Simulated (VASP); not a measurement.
# TiN in VASP: single point with PBE

Aim: the single point of TiN with PBE.

All numbers are computed with VASP 6.6.1; they aren't measurements. Logs are shortened: lines on timing, memory, paths and dates and some standing lists are left out, and cuts for length are marked.

### Step 1. The cell of the first run

The cell holds a slab with vacuum, 6 atoms: a = 2.998 Å, b = 2.998 Å, c = 18.240 Å, α = 90.00°, β = 90.00°, γ = 90.00°.

### Step 2. Single point, PBE

INCAR reads:

```
ALGO     = Normal         # electronic algorithm
DIPOL    = 0.5 0.5 0.500
EDIFF    = 1E-6           # SCF threshold, eV
ENCUT    = 520            # plane-wave cutoff, eV
GGA      = PE             # functional
GGA_COMPAT= F            
IDIPOL   = 3            
ISIF     = 2              # what is computed and relaxed
ISMEAR   = 0              # smearing method
LASPH    = T              # aspherical terms in the spheres
LCHARG   = F              # write CHGCAR
LDIPOL   = T            
LREAL    = F              # projectors in reciprocal space
LWAVE    = F              # write WAVECAR
NBANDS   = 34             # bands
NELM     = 120            # most SCF steps
NELMDL   = -8           
PREC     = Accurate       # precision mode
SIGMA    = 0.1            # smearing width, eV
```

KPOINTS reads:

```
k-points
0
Gamma
  14 14 1
```

POSCAR reads:

```
TiN
1.0
    2.9981327522      0.0000000000      0.0000000000
    0.0000000000      2.9981327522      0.0000000000
    0.0000000000      0.0000000000     18.2400000000
Ti N
3 3
Direct
    0.0000000000      0.0000000000      0.3908545608
    0.5000000000      0.5000000000      0.4999999071
    0.0000000000      0.0000000000      0.6091455295
    0.5000000000      0.5000000000      0.3795696114
    0.0000000000      0.0000000000      0.5000000447
    0.5000000000      0.5000000000      0.6204303464
```

Potentials or basis: VASP PAW PBE potentials, release 64 (Ti_sv, N).

Launch:

```bash
> cat potpaw_PBE.64/Ti_sv/POTCAR potpaw_PBE.64/N/POTCAR > POTCAR
> mpirun -np 1 vasp_std > vasp.out
```

OUTCAR:

```text
EDIFF = 1E-6
   ENCUT = 520
   GGA = PE
   ISIF = 2
   ISMEAR = 0
   LASPH = T
   LREAL = F
   NELM = 120
   NELMDL = -8
   PREC = Accurate

 ion  position               nearest neighbor table
   1  0.000  0.000  0.391-   5 1.99   4 2.13   4 2.13   4 2.13   4 2.13   2 2.91   2 2.91   2 2.91
                             2 2.91
   2  0.500  0.500  0.500-   5 2.12   5 2.12   5 2.12   5 2.12   4 2.20   6 2.20   1 2.91   1 2.91
                             1 2.91   1 2.91   3 2.91   3 2.91   3 2.91   3 2.91
   3  0.000  0.000  0.609-   5 1.99   6 2.13   6 2.13   6 2.13   6 2.13   2 2.91   2 2.91   2 2.91
                             2 2.91
   4  0.500  0.500  0.380-   1 2.13   1 2.13   1 2.13   1 2.13   2 2.20
   5  0.000  0.000  0.500-   1 1.99   3 1.99   2 2.12   2 2.12   2 2.12   2 2.12
   6  0.500  0.500  0.620-   3 2.13   3 2.13   3 2.13   3 2.13   2 2.20

  LATTYP: Found a simple tetragonal cell.
 ALAT       =     2.9981327522
 C/A-ratio  =     6.0837866457

  Lattice vectors:

 A1 = (   2.9981327522,   0.0000000000,   0.0000000000)
 A2 = (   0.0000000000,   2.9981327522,   0.0000000000)
 A3 = (   0.0000000000,   0.0000000000,  18.2400000000)

Analysis of symmetry for initial positions (statically):
=====================================================================
 Subroutine PRICEL returns:
 Original cell was already a primitive cell.

 Routine SETGRP: Setting up the symmetry group for a
 simple tetragonal supercell.

 Subroutine GETGRP returns: Found 16 space group operations
 (whereof 16 operations were pure point group operations)
 out of a pool of 16 trial point group operations.

The static configuration has the point symmetry D_4h.

Analysis of symmetry for dynamics (positions and initial velocities):
=====================================================================
 Subroutine PRICEL returns:
 Original cell was already a primitive cell.

 Routine SETGRP: Setting up the symmetry group for a
 simple tetragonal supercell.

 Subroutine GETGRP returns: Found 16 space group operations
 (whereof 16 operations were pure point group operations)
 out of a pool of 16 trial point group operations.

The dynamic configuration has the point symmetry D_4h.

 Subroutine INISYM returns: Found 16 space group operations
 (whereof 16 operations are pure point group operations),
 and found     1 'primitive' translations

----------------------------------------------------------------------------------------

                                     Primitive cell

  volume of cell :     163.9557

  direct lattice vectors                    reciprocal lattice vectors
     2.998132752  0.000000000  0.000000000     0.333540935  0.000000000  0.000000000
     0.000000000  2.998132752  0.000000000     0.000000000  0.333540935  0.000000000
     0.000000000  0.000000000 18.240000000     0.000000000  0.000000000  0.054824561

  length of vectors
     2.998132752  2.998132752 18.240000000     0.333540935  0.333540935  0.054824561

  position of ions in fractional coordinates (direct lattice)
     0.000000000  0.000000000  0.390854561
     0.500000000  0.500000000  0.499999907
     0.000000000  0.000000000  0.609145529
     0.500000000  0.500000000  0.379569611
     0.000000000  0.000000000  0.500000045
     0.500000000  0.500000000  0.620430346

  ion indices of the primitive-cell ions
   primitive index   ion index
                 1           1
                 2           2
                 3           3
                 4           4
                 5           5
                 6           6

----------------------------------------------------------------------------------------

 KPOINTS: k-points

Automatic generation of k-mesh.
 Grid dimensions read from file:
 generate k-points for:   14   14    1

 Generating k-lattice:

  Cartesian coordinates                     Fractional coordinates (reciprocal lattice)
     0.023824352  0.000000000  0.000000000     0.071428571  0.000000000  0.000000000
     0.000000000  0.023824352  0.000000000     0.000000000  0.071428571  0.000000000
     0.000000000  0.000000000  0.054824561     0.000000000  0.000000000  1.000000000

  Length of vectors
     0.023824352  0.023824352  0.054824561

  Shift w.r.t. Gamma in fractional coordinates (k-lattice)
     0.000000000  0.000000000  0.000000000

 Subroutine IBZKPT returns following result:
 ===========================================

 Found     36 irreducible k-points:

 Following reciprocal coordinates:
            Coordinates               Weight
  0.000000  0.000000  0.000000      1.000000
  0.071429  0.000000  0.000000      4.000000
  0.142857  0.000000  0.000000      4.000000
  0.214286  0.000000  0.000000      4.000000
  0.285714  0.000000  0.000000      4.000000
  0.357143  0.000000  0.000000      4.000000
[... 16 lines left out ...]
  0.285714  0.214286  0.000000      8.000000
  0.357143  0.214286  0.000000      8.000000
 [... further k-points ...]
   k-points           NKPTS =     36   k-points in BZ     NKDIM =     36   number of bands    NBANDS=     34
   number of dos      NEDOS =    301   number of ions     NIONS =      6
   total plane-waves  NPLWV =  80640
   dimension x,y,z NGX =    24 NGY =   24 NGZ =  140
   dimension x,y,z NGXF=    48 NGYF=   48 NGZF=  280
   ions per type =               3   3
   NGX,Y,Z   is equivalent  to a cutoff of  13.31, 13.31, 12.76 a.u.
   NGXF,Y,Z  is equivalent  to a cutoff of  26.62, 26.62, 25.52 a.u.
 SYSTEM =  unknown system
   PREC   = accura    normal or accurate (medium, high low for compatibility)
   ISTART =      0    job   : 0-new  1-cont  2-samecut
   ICHARG =      2    charge: 1-file 2-atom 10-const
   ISPIN  =      1    spin polarized calculation?
   LNONCOLLINEAR =      F non collinear calculations
   LSORBIT =      F    spin-orbit coupling
   LASPH  =      T    aspherical Exc in radial PAW
   ENCUT  =  520.0 eV  38.22 Ry    6.18 a.u.   5.57  5.57 33.91*2*pi/ulx,y,z
   NELM   =    120;   NELMIN=  2; NELMDL= -8     # of ELM steps
   EDIFF  = 0.1E-05   stopping-criterion for ELM
   LREAL  =      F    real-space projection
   EDIFFG = 0.1E-04   stopping-criterion for IOM
   NSW    =      0    number of steps for IOM
   IBRION =     -1    ionic relax: 0-MD 1-quasi-New 2-CG
   NFREE  =      0    steps in history (QN), initial steepest desc. (CG)
   ISIF   =      2    stress and relaxation
   ISYM   =      2    0-nonsym 1-usesym 2-fastsym
   POTIM  = 0.5000    time-step for ionic-motion
   TEBEG  =    0.0;   TEEND  =   0.0 temperature during run
   PSTRESS=    0.0 pullay stress
   NELECT =      51.0000    total number of electrons
   NUPDOWN=      -1.0000    fix difference up-down
   EMIN   =  10.00;   EMAX   =-10.00  energy-range for DOS
   EFERMI =   0.00;   METHOD = LEGACY
   ISMEAR =     0;   SIGMA  =   0.10  broadening in eV -4-tet -1-fermi 0-gaus
   EFERMI_NEDOS =   21; number of points for ismear=-14 and -15
   IALGO  =     38    algorithm
   IMIX   =      4    mixing-type and parameters
     AMIX     =   0.40;   BMIX     =  1.00
     AMIX_MAG =   1.60;   BMIX_MAG =  1.00
  volume/ion in A,a.u.               =      27.33       184.40
  Fermi-wavevector in a.u.,A,eV,Ry     =   1.109233  2.096146 16.740573  1.230397
  Thomas-Fermi vector in A             =   2.245770
   LORBIT       =      0    0 simple, 1 ext, 2 COOP (PROOUT), +10 PAW based schemes
   GGA     = PE    functional components
   LHFCALC =     F    Hartree Fock is set to
   AEXX    =    0.0000 exact exchange contribution
   IVDW    =     0    specifies the selected vdW correction
   LEPSILON=     F    determine dielectric tensor
   LRPA    =     F    only Hartree local field effects (RPA)
 non-spin polarized calculation
 Gauss-broadening in eV      SIGMA  =   0.10
  energy-cutoff  :      520.00
  volume of cell :      163.96
 maximum number of plane-waves:      4446
 NGX is ok and might be reduce to    24
   NGX = 11   NGY = 11   NGZ = 67

 dipolmoment           0.000000      0.000000     -0.000000 electrons x Angstroem

 number of electron      50.9999993 magnetization

 dipolmoment           0.000000      0.000000      0.000000 electrons x Angstroem

 Free energy of the ion-electron system (eV)
  ---------------------------------------------------
  ext. energy  EPLUGINS =         0.00000000
  ---------------------------------------------------
  free energy    TOTEN  =       -57.55431283 eV

  energy without entropy =      -57.54246388  energy(sigma->0) =      -57.54838836

 E-fermi :   2.0793     XC(G=0):  -5.4475

 val. band max:        2.0710525806   @ k =   0.5000   0.2143   0.0000
 cond. band min:       2.0873620133   @ k =   0.1429   0.0000   0.0000
 fundamental gap:      0.0163094328
 Fermi energy:         2.0793403039

 k-point     1 :       0.0000    0.0000    0.0000
  band No.  band energies     occupation
      1     -55.7637      2.00000
      2     -55.7482      2.00000
      3     -55.4744      2.00000
      4     -32.2437      2.00000
      5     -32.1780      2.00000
      6     -31.8867      2.00000
[... 26 lines left out ...]
     33       3.7970      0.00000
     34       3.9212      0.00000

 k-point     2 :       0.0714    0.0000    0.0000
  band No.  band energies     occupation
      1     -55.7614      2.00000
      2     -55.7466      2.00000
      3     -55.4735      2.00000
      4     -32.2392      2.00000
      5     -32.1852      2.00000
      6     -31.8981      2.00000
[... 26 lines left out ...]
     33       3.9269      0.00000
     34       4.0461      0.00000
[... 775 lines left out ...]
     33       4.2274      0.00000
     34       4.7041      0.00000

 k-point    24 :       0.3571    0.2143    0.0000
  band No.  band energies     occupation
      1     -55.7130      2.00000
      2     -55.7105      2.00000
      3     -55.4474      2.00000
      4     -32.2831      2.00000
      5     -32.1540      2.00000
      6     -32.1057      2.00000
[... 26 lines left out ...]
     33       4.3762      0.00000
     34       4.6407      0.00000

 [... further k-points ...]

------------------------ aborting loop because EDIFF is reached ----------------------------------------

 vacuum level on the upper side and lower side of the slab       (xc-potential included)        -0.154        -0.154

  FORCE on cell =-STRESS in cart. coord.  units (eV):
  Direction    XX          YY          ZZ          XY          YZ          ZX
  --------------------------------------------------------------------------------------
  -------------------------------------------------------------------------------------
  Total       -4.1295286     -4.1295286      0.1140469      0.0000000     -0.0000000      0.0000000
  in kB      -40.3538070    -40.3538070      1.1144676      0.0000000     -0.0000000      0.0000000
  external PRESSURE =     -26.5310488 kB  Pullay stress =       0.0000000 kB

 VOLUME and BASIS-vectors are now :
 -----------------------------------------------------------------------------
  energy-cutoff  :      520.00
  volume of cell :      163.96
      direct lattice vectors                 reciprocal lattice vectors
     2.998132752  0.000000000  0.000000000     0.333540935  0.000000000  0.000000000
     0.000000000  2.998132752  0.000000000     0.000000000  0.333540935  0.000000000
     0.000000000  0.000000000 18.240000000     0.000000000  0.000000000  0.054824561

 POSITION                                       TOTAL-FORCE (eV/Angst)
 -----------------------------------------------------------------------------------
      0.00000      0.00000      7.12919        -0.000000     -0.000000     -0.030795
      1.49907      1.49907      9.12000        -0.000000      0.000000     -0.000000
      0.00000      0.00000     11.11081         0.000000     -0.000000      0.030795
      1.49907      1.49907      6.92335        -0.000000      0.000000     -0.009909
      0.00000      0.00000      9.12000        -0.000000      0.000000     -0.000000
      1.49907      1.49907     11.31665        -0.000000      0.000000      0.009909
 -----------------------------------------------------------------------------------
    total drift:                                0.000000      0.000000      0.000213

  FREE ENERGIE OF THE ION-ELECTRON SYSTEM (eV)
  ---------------------------------------------------
  free  energy   TOTEN  =       -57.5543128320 eV

  energy  without entropy=      -57.5424638827  energy(sigma->0) =      -57.54838836

 vacuum level on the upper side and lower side of the slab         4.876         4.875
```

It took 5.8 min on 1 thread of AMD EPYC 7R43 (Zen 3), shared host; peak memory 0.31 GiB.

Results:

| Property | Result |
| --- | --- |
| Free energy | -57.5543 eV |
| Largest force | 0.031 eV/Å |
| Band gap on the k mesh | zero (an odd number of electrons rules out a gap without spin polarisation) |

Forces on the atoms (eV/Å):
```
Ti   0.000  0.000 -0.031
Ti   0.000  0.000  0.000
Ti   0.000  0.000  0.031
N    0.000  0.000 -0.010
N    0.000  0.000  0.000
N    0.000  0.000  0.010
```
